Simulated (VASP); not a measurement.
# MoS2 (R-3m) in VASP: single point with PBE

Aim: the single point of MoS2 with PBE.

Everything below comes from runs of VASP 6.6.1. Logs are shortened: lines on timing, memory, paths and dates and some standing lists are left out, and cuts for length are marked.

## 1. The cell of the first run

It takes space group R-3m (No. 166, trigonal). Conventional cell: a = 3.186 Å, b = 3.186 Å, c = 43.531 Å, α = 90.00°, β = 90.00°, γ = 120.00°. Mo (site symmetry 3m) has 6 S at 2.41 Å and 6 Mo at 3.19 Å within 3.2 Å. S (site symmetry 3m) has 3 Mo at 2.41 Å and 7 S at 3.13 to 3.19 Å within 3.2 Å. Within 3.2 Å of S (site symmetry 3m) lie 3 Mo at 2.41 Å and 7 S at 3.13 to 3.19 Å.

## 2. Single point, PBE (the part above a cut slid along it)

The input, INCAR:

```
ALGO = Normal ; EDIFF = 1E-6
ENCUT = 500 ; GGA = PE
GGA_COMPAT = F ; ISIF = 2
ISMEAR = 0 ; LASPH = T
LCHARG = F ; LREAL = F
LWAVE = F ; NBANDS = 35
NELM = 120 ; PREC = Accurate
SIGMA = 0.05
```

The input, KPOINTS:

```
k-points
0
Gamma
  10 10 2
```

The input, POSCAR:

```
MoS2
1.0
   -3.1855822414      0.0000000000      0.0000000000
   -1.5927911207     -2.7587951469      0.0000000000
   -3.1857415205     -1.8392887244     14.5104568311
Mo S
2 4
Direct
    0.1666583333      0.1666583333      0.2500000000
    0.1666416667      0.1666416667      0.7500000000
   -0.0948981908     -0.0948981908      0.6423151704
    0.5717851426      0.5717851426      0.1423151704
   -0.2384851426     -0.2384851426      0.8576848296
    0.4281981908      0.4281981908      0.3576848296
```

Potentials or basis: VASP PAW PBE potentials, release 64 (Mo_sv, S).

Command:

```sh
$ cat potpaw_PBE.64/Mo_sv/POTCAR potpaw_PBE.64/S/POTCAR > POTCAR
$ mpirun -np 1 vasp_std > vasp.out
```

OUTCAR:

```text
EDIFF = 1E-6
   ENCUT = 500
   GGA = PE
   ISIF = 2
   ISMEAR = 0
   LASPH = T
   LREAL = F
   NELM = 120
   PREC = Accurate

 ion  position               nearest neighbor table
   1  0.167  0.167  0.250-   4 2.41   4 2.41   6 2.41   6 2.41   6 2.41   4 2.41
   2  0.167  0.167  0.750-   5 2.41   5 2.41   3 2.41   3 2.41   3 2.41   5 2.41
   3  0.905  0.905  0.642-   2 2.41   2 2.41   2 2.41
   4  0.572  0.572  0.142-   1 2.41   1 2.41   1 2.41
   5  0.762  0.762  0.858-   2 2.41   2 2.41   2 2.41
   6  0.428  0.428  0.358-   1 2.41   1 2.41   1 2.41

  LATTYP: Found a trigonal (rhomboedric) cell.
 ALAT       =    14.6265628390
 COS(alpha) =     0.9762827618

  Lattice vectors:

 A1 = (  -0.0001592791,  -1.8392887244,  14.5104568311)
 A2 = (   1.5926318416,   0.9195064225,  14.5104568311)
 A3 = (  -1.5929503998,   0.9195064225,  14.5104568311)

Analysis of symmetry for initial positions (statically):
=====================================================================
 Subroutine PRICEL returns:
 Original cell was already a primitive cell.

 Routine SETGRP: Setting up the symmetry group for a
 trigonal (rhombohedral) supercell.

 Subroutine GETGRP returns: Found  4 space group operations
 (whereof  2 operations were pure point group operations)
 out of a pool of 12 trial point group operations.

The static configuration has the point symmetry C_1h.
 The point group associated with its full space group is C_2h.

Analysis of symmetry for dynamics (positions and initial velocities):
=====================================================================
 Subroutine PRICEL returns:
 Original cell was already a primitive cell.

 Routine SETGRP: Setting up the symmetry group for a
 trigonal (rhombohedral) supercell.

 Subroutine GETGRP returns: Found  4 space group operations
 (whereof  2 operations were pure point group operations)
 out of a pool of 12 trial point group operations.

The dynamic configuration has the point symmetry C_1h.
 The point group associated with its full space group is C_2h.

 Subroutine INISYM returns: Found  4 space group operations
 (whereof  2 operations are pure point group operations),
 and found     1 'primitive' translations

----------------------------------------------------------------------------------------

                                     Primitive cell

  volume of cell :     127.5232

  direct lattice vectors                    reciprocal lattice vectors
    -3.185582241  0.000000000  0.000000000    -0.313914357  0.181238538 -0.045946176
    -1.592791121 -2.758795147  0.000000000     0.000000000 -0.362477077 -0.045946176
    -3.185741521 -1.839288724 14.510456831     0.000000000  0.000000000  0.068915818

  length of vectors
     3.185582241  3.185582241 14.969478598     0.365377452  0.365377452  0.068915818

  position of ions in fractional coordinates (direct lattice)
     0.166658333  0.166658333  0.250000000
     0.166641667  0.166641667  0.750000000
     0.905101809  0.905101809  0.642315170
     0.571785143  0.571785143  0.142315170
     0.761514857  0.761514857  0.857684830
     0.428198191  0.428198191  0.357684830

  ion indices of the primitive-cell ions
   primitive index   ion index
                 1           1
                 2           2
                 3           3
                 4           4
                 5           5
                 6           6

----------------------------------------------------------------------------------------

 KPOINTS: k-points

Automatic generation of k-mesh.
 Grid dimensions read from file:
 generate k-points for:   10   10    2

 Generating k-lattice:

  Cartesian coordinates                     Fractional coordinates (reciprocal lattice)
    -0.031391436  0.018123854 -0.004594618     0.100000000 -0.000000000  0.000000000
     0.000000000 -0.036247708 -0.004594618     0.000000000  0.100000000  0.000000000
     0.000000000  0.000000000  0.034457909     0.000000000  0.000000000  0.500000000

  Length of vectors
     0.036537745  0.036537745  0.034457909

  Shift w.r.t. Gamma in fractional coordinates (k-lattice)
     0.000000000  0.000000000  0.000000000

 -----------------------------------------------------------------------------
|                                                                             |
|           W    W    AA    RRRRR   N    N  II  N    N   GGGG   !!!           |
|           W    W   A  A   R    R  NN   N  II  NN   N  G    G  !!!           |
|           W    W  A    A  R    R  N N  N  II  N N  N  G       !!!           |
|           W WW W  AAAAAA  RRRRR   N  N N  II  N  N N  G  GGG   !            |
|           WW  WW  A    A  R   R   N   NN  II  N   NN  G    G                |
|           W    W  A    A  R    R  N    N  II  N    N   GGGG   !!!           |
|                                                                             |
|     Your reciprocal lattice and k-lattice belong to different lattice       |
|     classes:                                                                |
|                                                                             |
|        The reciprocal lattice is rhombohedral (trigonal),                   |
|        whereas your k-lattice is base-centered monoclinic.                  |
|                                                                             |
|     Results are often still useful ...                                      |
|                                                                             |
 -----------------------------------------------------------------------------

 WARNING: IBZKPT: internal override: KBLOWUP is changed to .FALSE.
      ... skipping the blow-up phase ...

 Subroutine IBZKPT returns following result:
 ===========================================

 Found     62 irreducible k-points:

 Following reciprocal coordinates:
            Coordinates               Weight
  0.000000  0.000000  0.000000      1.000000
  0.100000 -0.000000 -0.000000      4.000000
  0.200000 -0.000000 -0.000000      4.000000
  0.300000 -0.000000  0.000000      4.000000
  0.400000  0.000000  0.000000      4.000000
  0.500000  0.000000 -0.000000      2.000000
[... 16 lines left out ...]
  0.300000  0.300000  0.000000      2.000000
  0.400000  0.300000 -0.000000      4.000000
 [... further k-points ...]
   k-points           NKPTS =     62   k-points in BZ     NKDIM =     62   number of bands    NBANDS=     35
   number of dos      NEDOS =    301   number of ions     NIONS =      6
   total plane-waves  NPLWV =  64512
   dimension x,y,z NGX =    24 NGY =   24 NGZ =  112
   dimension x,y,z NGXF=    48 NGYF=   48 NGZF=  224
   ions per type =               2   4
   NGX,Y,Z   is equivalent  to a cutoff of  12.52, 12.52, 12.44 a.u.
   NGXF,Y,Z  is equivalent  to a cutoff of  25.05, 25.05, 24.88 a.u.
 SYSTEM =  unknown system
   PREC   = accura    normal or accurate (medium, high low for compatibility)
   ISTART =      0    job   : 0-new  1-cont  2-samecut
   ICHARG =      2    charge: 1-file 2-atom 10-const
   ISPIN  =      1    spin polarized calculation?
   LNONCOLLINEAR =      F non collinear calculations
   LSORBIT =      F    spin-orbit coupling
   LASPH  =      T    aspherical Exc in radial PAW
   ENCUT  =  500.0 eV  36.75 Ry    6.06 a.u.   5.81  5.81 27.29*2*pi/ulx,y,z
   NELM   =    120;   NELMIN=  2; NELMDL= -5     # of ELM steps
   EDIFF  = 0.1E-05   stopping-criterion for ELM
   LREAL  =      F    real-space projection
   EDIFFG = 0.1E-04   stopping-criterion for IOM
   NSW    =      0    number of steps for IOM
   IBRION =     -1    ionic relax: 0-MD 1-quasi-New 2-CG
   NFREE  =      0    steps in history (QN), initial steepest desc. (CG)
   ISIF   =      2    stress and relaxation
   ISYM   =      2    0-nonsym 1-usesym 2-fastsym
   POTIM  = 0.5000    time-step for ionic-motion
   TEBEG  =    0.0;   TEEND  =   0.0 temperature during run
   PSTRESS=    0.0 pullay stress
   NELECT =      52.0000    total number of electrons
   NUPDOWN=      -1.0000    fix difference up-down
   EMIN   =  10.00;   EMAX   =-10.00  energy-range for DOS
   EFERMI =   0.00;   METHOD = LEGACY
   ISMEAR =     0;   SIGMA  =   0.05  broadening in eV -4-tet -1-fermi 0-gaus
   EFERMI_NEDOS =   21; number of points for ismear=-14 and -15
   IALGO  =     38    algorithm
   IMIX   =      4    mixing-type and parameters
     AMIX     =   0.40;   BMIX     =  1.00
     AMIX_MAG =   1.60;   BMIX_MAG =  1.00
  volume/ion in A,a.u.               =      21.25       143.43
  Fermi-wavevector in a.u.,A,eV,Ry     =   1.213984  2.294096 20.051671  1.473756
  Thomas-Fermi vector in A             =   2.349418
   LORBIT       =      0    0 simple, 1 ext, 2 COOP (PROOUT), +10 PAW based schemes
   GGA     = PE    functional components
   LHFCALC =     F    Hartree Fock is set to
   AEXX    =    0.0000 exact exchange contribution
   IVDW    =     0    specifies the selected vdW correction
   LEPSILON=     F    determine dielectric tensor
   LRPA    =     F    only Hartree local field effects (RPA)
 non-spin polarized calculation
 Gauss-broadening in eV      SIGMA  =   0.05
  energy-cutoff  :      500.00
  volume of cell :      127.52
 maximum number of plane-waves:      3264
   NGX = 11   NGY = 11   NGZ = 55

 number of electron      51.9999997 magnetization

 Free energy of the ion-electron system (eV)
  ---------------------------------------------------
  ext. energy  EPLUGINS =         0.00000000
  ---------------------------------------------------
  free energy    TOTEN  =       -43.71104656 eV

  energy without entropy =      -43.71104656  energy(sigma->0) =      -43.71104656

 E-fermi :   5.3675     XC(G=0):  -9.5775

 val. band max:        5.0441183014   @ k =   0.0000   0.0000   0.0000
 cond. band min:       6.5878882832   @ k =  -0.3000   0.3000  -0.0000
 fundamental gap:      1.5437699818
 Fermi energy:         5.3675294844

 k-point     1 :       0.0000    0.0000    0.0000
  band No.  band energies     occupation
      1     -56.0722      2.00000
      2     -56.0721      2.00000
      3     -30.2096      2.00000
      4     -30.2096      2.00000
      5     -30.0081      2.00000
      6     -30.0081      2.00000
[... 27 lines left out ...]
     34       7.8010      0.00000
     35      10.7146      0.00000
[... 843 lines left out ...]
      5     -30.1487      2.00000
      6     -30.1487      2.00000
[... 27 lines left out ...]
     34       9.0998      0.00000
     35      12.2667      0.00000

 [... further k-points ...]

------------------------ aborting loop because EDIFF is reached ----------------------------------------

  FORCE on cell =-STRESS in cart. coord.  units (eV):
  Direction    XX          YY          ZZ          XY          YZ          ZX
  --------------------------------------------------------------------------------------
  -------------------------------------------------------------------------------------
  Total       -0.0976776     -0.0979299     -0.0347338      0.0002185     -0.0000350     -0.0000607
  in kB       -1.2272027     -1.2303726     -0.4363881      0.0027452     -0.0004401     -0.0007625
  external PRESSURE =      -0.9646545 kB  Pullay stress =       0.0000000 kB

 VOLUME and BASIS-vectors are now :
 -----------------------------------------------------------------------------
  energy-cutoff  :      500.00
  volume of cell :      127.52
      direct lattice vectors                 reciprocal lattice vectors
    -3.185582241  0.000000000  0.000000000    -0.313914357  0.181238538 -0.045946176
    -1.592791121 -2.758795147  0.000000000     0.000000000 -0.362477077 -0.045946176
    -3.185741521 -1.839288724 14.510456831     0.000000000  0.000000000  0.068915818

 POSITION                                       TOTAL-FORCE (eV/Angst)
 -----------------------------------------------------------------------------------
     -1.59279     -0.91960      3.62761        -0.000010     -0.000006      0.002697
     -3.18558     -1.83920     10.88284         0.000010      0.000006     -0.002697
     -6.37116     -3.67839      9.32029         0.000003      0.000002      0.015208
     -3.18558     -1.83920      2.06506         0.000006      0.000004      0.027232
     -6.37116     -3.67839     12.44540        -0.000006     -0.000004     -0.027232
     -3.18558     -1.83920      5.19017        -0.000003     -0.000002     -0.015208
 -----------------------------------------------------------------------------------
    total drift:                               -0.000000     -0.000000     -0.000000

  FREE ENERGIE OF THE ION-ELECTRON SYSTEM (eV)
  ---------------------------------------------------
  free  energy   TOTEN  =       -43.7110465560 eV

  energy  without entropy=      -43.7110465560  energy(sigma->0) =      -43.71104656
```

It took 6.8 min on 1 thread of Oxide Virtual Turin-like, shared host; peak memory 0.33 GiB.

What came out:

| Quantity | Value |
| --- | --- |
| Free energy | -43.7110 eV |
| Pressure | -0.1 GPa |
| Largest force | 0.027 eV/Å |
| Band gap on the k mesh | 1.54 eV (least direct gap 1.91 eV) |

Forces on the atoms (eV/Å):
```
Mo   0.000  0.000  0.003
Mo   0.000  0.000 -0.003
S    0.000  0.000  0.015
S    0.000  0.000  0.027
S    0.000  0.000 -0.027
S    0.000  0.000 -0.015
```

Levels at points of the mesh, in eV from the valence-band top:
```tsv
k point	band 23	band 24	band 25	band 26	band 27	band 28	band 29	band 30
(0.00, 0.00, 0.00)	-1.75	-1.65	-0.46	0.00	2.50	2.50	2.51	2.51
(0.50, 0.00, 0.00)	-1.23	-1.22	-0.91	-0.84	1.99	1.99	2.50	2.50
(0.50, 0.50, 0.00)	-1.23	-1.22	-0.91	-0.84	1.99	1.99	2.50	2.50
(0.00, 0.00, 0.50)	-1.75	-1.75	-0.20	-0.18	2.50	2.50	2.51	2.51
(0.50, 0.00, 0.50)	-1.23	-1.23	-0.91	-0.84	1.99	1.99	2.47	2.53
(0.50, 0.50, 0.50)	-1.23	-1.23	-0.91	-0.84	1.99	1.99	2.47	2.53
```

Caveat: the cell differs from its parent crystal (the part above a cut slid along it); this functional lacks dispersion, which binds layers or chains, so the pressure and a relaxed spacing across them are unreliable. A k mesh can miss the band edges.
